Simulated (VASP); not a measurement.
# AsS3 (Fm-3m) in VASP: single point with PBE

Aim: the single point of AsS3 with PBE.

All numbers are computed with VASP 6.6.1; they aren't measurements. Logs are shortened: lines on timing, memory, paths and dates and some standing lists are left out, and cuts for length are marked.

## Step 1: The cell of the first run

The structure is cubic, space group Fm-3m (No. 225). The conventional cell has a = 6.422 Å, b = 6.422 Å, c = 6.422 Å, α = 90.00°, β = 90.00°, γ = 90.00°. Within 3.7 Å of As (site symmetry m-3m) lie 14 S at 2.78 to 3.21 Å. S (site symmetry m-3m) has 8 S at 2.78 Å and 6 As at 3.21 Å within 3.7 Å. Within 3.7 Å of S (site symmetry -43m) lie 4 As at 2.78 Å and 10 S at 2.78 to 3.21 Å.

## Step 2: Single point, PBE

INCAR reads:

```
PREC     = Accurate       # precision mode
ENCUT    = 500            # plane-wave cutoff, eV
EDIFF    = 1E-6           # SCF threshold, eV
ISMEAR   = 0              # smearing method
SIGMA    = 0.1            # smearing width, eV
LREAL    = False          # projectors in reciprocal space
LASPH    = True           # aspherical terms in the spheres
NELM     = 120            # most SCF steps
ALGO     = Normal         # electronic algorithm
ISIF     = 2              # what is computed and relaxed
LWAVE    = False          # write WAVECAR
LCHARG   = False          # write CHGCAR
GGA      = PE             # functional
NBANDS   = 20             # bands
GGA_COMPAT= False
```

KPOINTS reads:

```
regular mesh
0
Gamma
  6 6 6
```

POSCAR reads:

```
AsS3
1.0
    0.0000000000      3.2112184650      3.2112184650
    3.2112184650      0.0000000000      3.2112184650
    3.2112184650      3.2112184650      0.0000000000
As S
1 3
Direct
    0.0000000000      0.0000000000      0.0000000000
    0.5000000000      0.5000000000      0.5000000000
    0.2500000000      0.2500000000      0.2500000000
    0.7500000000      0.7500000000      0.7500000000
```

Potentials or basis: VASP PAW PBE potentials, release 64 (As, S).

Command:

```sh
cat potpaw_PBE.64/As/POTCAR potpaw_PBE.64/S/POTCAR > POTCAR
mpirun -np 1 vasp_std > vasp.out
```

OUTCAR:

```text
PREC = Accurate
   ENCUT = 500
   EDIFF = 1E-6
   ISMEAR = 0
   LREAL = False
   LASPH = True
   NELM = 120
   ISIF = 2
   GGA = PE

 ion  position               nearest neighbor table
   1  0.000  0.000  0.000-   4 2.78   4 2.78   4 2.78   3 2.78   4 2.78   3 2.78   3 2.78   3 2.78

   2  0.500  0.500  0.500-   3 2.78   3 2.78   3 2.78   3 2.78   4 2.78   4 2.78   4 2.78   4 2.78

   3  0.250  0.250  0.250-   1 2.78   1 2.78   1 2.78   1 2.78   2 2.78   2 2.78   2 2.78   2 2.78

   4  0.750  0.750  0.750-   2 2.78   2 2.78   2 2.78   1 2.78   2 2.78   1 2.78   1 2.78   1 2.78

  LATTYP: Found a face centered cubic cell.
 ALAT       =     6.4224369300

  Lattice vectors:

 A1 = (   0.0000000000,   3.2112184650,   3.2112184650)
 A2 = (   3.2112184650,   0.0000000000,   3.2112184650)
 A3 = (   3.2112184650,   3.2112184650,   0.0000000000)

Analysis of symmetry for initial positions (statically):
=====================================================================
 Subroutine PRICEL returns:
 Original cell was already a primitive cell.

 Routine SETGRP: Setting up the symmetry group for a
 face centered cubic supercell.

 Subroutine GETGRP returns: Found 48 space group operations
 (whereof 48 operations were pure point group operations)
 out of a pool of 48 trial point group operations.

The static configuration has the point symmetry O_h .

Analysis of symmetry for dynamics (positions and initial velocities):
=====================================================================
 Subroutine PRICEL returns:
 Original cell was already a primitive cell.

 Routine SETGRP: Setting up the symmetry group for a
 face centered cubic supercell.

 Subroutine GETGRP returns: Found 48 space group operations
 (whereof 48 operations were pure point group operations)
 out of a pool of 48 trial point group operations.

The dynamic configuration has the point symmetry O_h .

 Subroutine INISYM returns: Found 48 space group operations
 (whereof 48 operations are pure point group operations),
 and found     1 'primitive' translations

----------------------------------------------------------------------------------------

                                     Primitive cell

  volume of cell :      66.2277

  direct lattice vectors                    reciprocal lattice vectors
     0.000000000  3.211218465  3.211218465    -0.155704137  0.155704137  0.155704137
     3.211218465  0.000000000  3.211218465     0.155704137 -0.155704137  0.155704137
     3.211218465  3.211218465  0.000000000     0.155704137  0.155704137 -0.155704137

  length of vectors
     4.541348705  4.541348705  4.541348705     0.269687476  0.269687476  0.269687476

  position of ions in fractional coordinates (direct lattice)
     0.000000000  0.000000000  0.000000000
     0.500000000  0.500000000  0.500000000
     0.250000000  0.250000000  0.250000000
     0.750000000  0.750000000  0.750000000

  ion indices of the primitive-cell ions
   primitive index   ion index
                 1           1
                 2           2
                 3           3
                 4           4

----------------------------------------------------------------------------------------

 KPOINTS: regular mesh

Automatic generation of k-mesh.
 Grid dimensions read from file:
 generate k-points for:    6    6    6

 Generating k-lattice:

  Cartesian coordinates                     Fractional coordinates (reciprocal lattice)
    -0.025950690  0.025950690  0.025950690     0.166666667  0.000000000  0.000000000
     0.025950690 -0.025950690  0.025950690     0.000000000  0.166666667  0.000000000
     0.025950690  0.025950690 -0.025950690     0.000000000  0.000000000  0.166666667

  Length of vectors
     0.044947913  0.044947913  0.044947913

  Shift w.r.t. Gamma in fractional coordinates (k-lattice)
     0.000000000  0.000000000  0.000000000

 Subroutine IBZKPT returns following result:
 ===========================================

 Found     16 irreducible k-points:

 Following reciprocal coordinates:
            Coordinates               Weight
  0.000000  0.000000  0.000000      1.000000
  0.166667  0.000000  0.000000      8.000000
  0.333333  0.000000  0.000000      8.000000
  0.500000  0.000000  0.000000      4.000000
  0.166667  0.166667  0.000000      6.000000
  0.333333  0.166667  0.000000     24.000000
[... 8 lines left out ...]
 -0.333333  0.333333  0.166667     24.000000
 -0.333333  0.500000  0.166667     12.000000
   k-points           NKPTS =     16   k-points in BZ     NKDIM =     16   number of bands    NBANDS=     20
   number of dos      NEDOS =    301   number of ions     NIONS =      4
   total plane-waves  NPLWV =  46656
   dimension x,y,z NGX =    36 NGY =   36 NGZ =   36
   dimension x,y,z NGXF=    72 NGYF=   72 NGZF=   72
   ions per type =               1   3
   NGX,Y,Z   is equivalent  to a cutoff of  13.18, 13.18, 13.18 a.u.
   NGXF,Y,Z  is equivalent  to a cutoff of  26.36, 26.36, 26.36 a.u.
 SYSTEM =  unknown system
   PREC   = accura    normal or accurate (medium, high low for compatibility)
   ISTART =      0    job   : 0-new  1-cont  2-samecut
   ICHARG =      2    charge: 1-file 2-atom 10-const
   ISPIN  =      1    spin polarized calculation?
   LNONCOLLINEAR =      F non collinear calculations
   LSORBIT =      F    spin-orbit coupling
   LASPH  =      T    aspherical Exc in radial PAW
   ENCUT  =  500.0 eV  36.75 Ry    6.06 a.u.   8.28  8.28  8.28*2*pi/ulx,y,z
   NELM   =    120;   NELMIN=  2; NELMDL= -5     # of ELM steps
   EDIFF  = 0.1E-05   stopping-criterion for ELM
   LREAL  =      F    real-space projection
   EDIFFG = 0.1E-04   stopping-criterion for IOM
   NSW    =      0    number of steps for IOM
   IBRION =     -1    ionic relax: 0-MD 1-quasi-New 2-CG
   NFREE  =      0    steps in history (QN), initial steepest desc. (CG)
   ISIF   =      2    stress and relaxation
   ISYM   =      2    0-nonsym 1-usesym 2-fastsym
   POTIM  = 0.5000    time-step for ionic-motion
   TEBEG  =    0.0;   TEEND  =   0.0 temperature during run
   PSTRESS=    0.0 pullay stress
   NELECT =      23.0000    total number of electrons
   NUPDOWN=      -1.0000    fix difference up-down
   EMIN   =  10.00;   EMAX   =-10.00  energy-range for DOS
   EFERMI =   0.00;   METHOD = LEGACY
   ISMEAR =     0;   SIGMA  =   0.10  broadening in eV -4-tet -1-fermi 0-gaus
   EFERMI_NEDOS =   21; number of points for ismear=-14 and -15
   IALGO  =     38    algorithm
   IMIX   =      4    mixing-type and parameters
     AMIX     =   0.40;   BMIX     =  1.00
     AMIX_MAG =   1.60;   BMIX_MAG =  1.00
  volume/ion in A,a.u.               =      16.56       111.73
  Fermi-wavevector in a.u.,A,eV,Ry     =   1.150723  2.174552 18.016348  1.324164
  Thomas-Fermi vector in A             =   2.287385
   LORBIT       =      0    0 simple, 1 ext, 2 COOP (PROOUT), +10 PAW based schemes
   GGA     = PE    functional components
   LHFCALC =     F    Hartree Fock is set to
   AEXX    =    0.0000 exact exchange contribution
   IVDW    =     0    specifies the selected vdW correction
   LEPSILON=     F    determine dielectric tensor
   LRPA    =     F    only Hartree local field effects (RPA)
 non-spin polarized calculation
 Gauss-broadening in eV      SIGMA  =   0.10
  energy-cutoff  :      500.00
  volume of cell :       66.23
 maximum number of plane-waves:      1700
 NGX is ok and might be reduce to    36
   NGX = 17   NGY = 17   NGZ = 17

 number of electron      23.0000005 magnetization

 Free energy of the ion-electron system (eV)
  ---------------------------------------------------
  ext. energy  EPLUGINS =         0.00000000
  ---------------------------------------------------
  free energy    TOTEN  =       -13.80003616 eV

  energy without entropy =      -13.78074017  energy(sigma->0) =      -13.79038817

 E-fermi :   7.2501     XC(G=0): -11.0582

 val. band max:        7.2115048448   @ k =  -0.3333   0.3333   0.1667
 cond. band min:       7.2922751502   @ k =  -0.3333   0.5000   0.1667
 fundamental gap:      0.0807703054
 Fermi energy:         7.2500517157

 k-point     1 :       0.0000    0.0000    0.0000
  band No.  band energies     occupation
      1      -9.1237      2.00000
      2      -4.1613      2.00000
      3      -3.4350      2.00000
      4      -0.6632      2.00000
      5       3.1431      2.00000
      6       3.1431      2.00000
[... 12 lines left out ...]
     19      19.6855      0.00000
     20      19.6855      0.00000

 k-point     2 :       0.1667    0.0000    0.0000
  band No.  band energies     occupation
      1      -8.8689      2.00000
      2      -4.4257      2.00000
      3      -3.7134      2.00000
      4      -1.2345      2.00000
      5       2.1657      2.00000
      6       2.5080      2.00000
[... 12 lines left out ...]
     19      19.1680      0.00000
     20      19.1680      0.00000

 k-point     3 :       0.3333    0.0000    0.0000
  band No.  band energies     occupation
      1      -8.1244      2.00000
      2      -5.4735      2.00000
      3      -4.0117      2.00000
      4      -2.1620      2.00000
      5       2.1939      2.00000
      6       2.1939      2.00000
[... 12 lines left out ...]
     19      17.1729      0.00000
     20      18.4113      0.00000

 k-point     4 :       0.5000    0.0000    0.0000
  band No.  band energies     occupation
      1      -7.1560      2.00000
      2      -6.6754      2.00000
      3      -4.0464      2.00000
      4      -2.5643      2.00000
      5       2.2178      2.00000
      6       2.2178      2.00000
[... 12 lines left out ...]
     19      17.3172      0.00000
     20      17.6382      0.00000

 k-point     5 :       0.1667    0.1667    0.0000
  band No.  band energies     occupation
      1      -8.7841      2.00000
      2      -4.4333      2.00000
      3      -3.8011      2.00000
      4      -1.4892      2.00000
      5       1.5873      2.00000
      6       1.5873      2.00000
[... 12 lines left out ...]
     19      19.7436      0.00000
     20      19.7759      0.00000

 k-point     6 :       0.3333    0.1667    0.0000
  band No.  band energies     occupation
      1      -8.2025      2.00000
      2      -4.9876      2.00000
      3      -4.2445      2.00000
      4      -2.4197      2.00000
      5       1.1340      2.00000
      6       1.7122      2.00000
[... 12 lines left out ...]
     19      17.4111      0.00000
     20      18.2627      0.00000

 k-point     7 :       0.5000    0.1667    0.0000
  band No.  band energies     occupation
      1      -7.2051      2.00000
      2      -6.2176      2.00000
      3      -4.4203      2.00000
      4      -3.0344      2.00000
      5       1.1754      2.00000
      6       2.2426      2.00000
[... 12 lines left out ...]
     19      17.1477      0.00000
     20      17.4895      0.00000
[... 93 lines left out ...]
 k-point    12 :      -0.3333    0.3333    0.0000
  band No.  band energies     occupation
      1      -6.6441      2.00000
      2      -5.9116      2.00000
      3      -5.3803      2.00000
      4      -3.5843      2.00000
      5       0.8225      2.00000
      6       3.0812      2.00000
[... 12 lines left out ...]
     19      16.3464      0.00000
     20      16.6987      0.00000

 k-point    13 :       0.5000    0.5000    0.0000
  band No.  band energies     occupation
      1      -6.4196      2.00000
      2      -6.0987      2.00000
      3      -5.0842      2.00000
      4      -3.7173      2.00000
      5       0.1659      2.00000
      6       0.1659      2.00000
[... 12 lines left out ...]
     19      14.9647      0.00000
     20      15.2793      0.00000

 k-point    14 :       0.5000    0.3333    0.1667
  band No.  band energies     occupation
      1      -7.4846      2.00000
      2      -5.2958      2.00000
      3      -4.8995      2.00000
      4      -3.3138      2.00000
      5       1.4468      2.00000
      6       1.6185      2.00000
[... 12 lines left out ...]
     19      16.5065      0.00000
     20      17.2528      0.00000

 k-point    15 :      -0.3333    0.3333    0.1667
  band No.  band energies     occupation
      1      -6.5696      2.00000
      2      -6.1595      2.00000
      3      -5.0763      2.00000
      4      -3.7826      2.00000
      5       1.7331      2.00000
      6       1.7838      2.00000
[... 12 lines left out ...]
     19      16.4377      0.00000
     20      16.4544      0.00000

 k-point    16 :      -0.3333    0.5000    0.1667
  band No.  band energies     occupation
      1      -6.1614      2.00000
      2      -5.9676      2.00000
      3      -5.5183      2.00000
      4      -4.1394      2.00000
      5       1.1851      2.00000
      6       1.3569      2.00000
[... 12 lines left out ...]
     19      15.9485      0.00000
     20      16.3627      0.00000

------------------------ aborting loop because EDIFF is reached ----------------------------------------

  FORCE on cell =-STRESS in cart. coord.  units (eV):
  Direction    XX          YY          ZZ          XY          YZ          ZX
  --------------------------------------------------------------------------------------
  -------------------------------------------------------------------------------------
  Total        0.0759201      0.0759201      0.0759201      0.0000000      0.0000000     -0.0000000
  in kB        1.8366558      1.8366558      1.8366558      0.0000000      0.0000000     -0.0000000
  external PRESSURE =       1.8366558 kB  Pullay stress =       0.0000000 kB

 VOLUME and BASIS-vectors are now :
 -----------------------------------------------------------------------------
  energy-cutoff  :      500.00
  volume of cell :       66.23
      direct lattice vectors                 reciprocal lattice vectors
     0.000000000  3.211218465  3.211218465    -0.155704137  0.155704137  0.155704137
     3.211218465  0.000000000  3.211218465     0.155704137 -0.155704137  0.155704137
     3.211218465  3.211218465  0.000000000     0.155704137  0.155704137 -0.155704137

 POSITION                                       TOTAL-FORCE (eV/Angst)
 -----------------------------------------------------------------------------------
      0.00000      0.00000      0.00000        -0.000000     -0.000000      0.000000
      3.21122      3.21122      3.21122        -0.000000     -0.000000      0.000000
      1.60561      1.60561      1.60561        -0.000000      0.000000      0.000000
      4.81683      4.81683      4.81683         0.000000     -0.000000     -0.000000
 -----------------------------------------------------------------------------------
    total drift:                                0.000000      0.000000      0.000000

  FREE ENERGIE OF THE ION-ELECTRON SYSTEM (eV)
  ---------------------------------------------------
  free  energy   TOTEN  =       -13.8000361644 eV

  energy  without entropy=      -13.7807401675  energy(sigma->0) =      -13.79038817
```

It took 21 s on 1 thread of Intel Xeon 8481C, shared host; peak memory 0.2 GiB.

What came out:

```yaml
Free_energy: -13.8000 eV
Pressure: 0.2 GPa
Band_gap_on_the_k_mesh: zero (an odd number of electrons rules out a gap without spin polarisation)
```

Caveat: an odd number of electrons without spin polarisation forces a metal; a magnetic or distorted state may lie lower.

The gap in the log of VASP goes by the Fermi energy; the results here count the filled bands.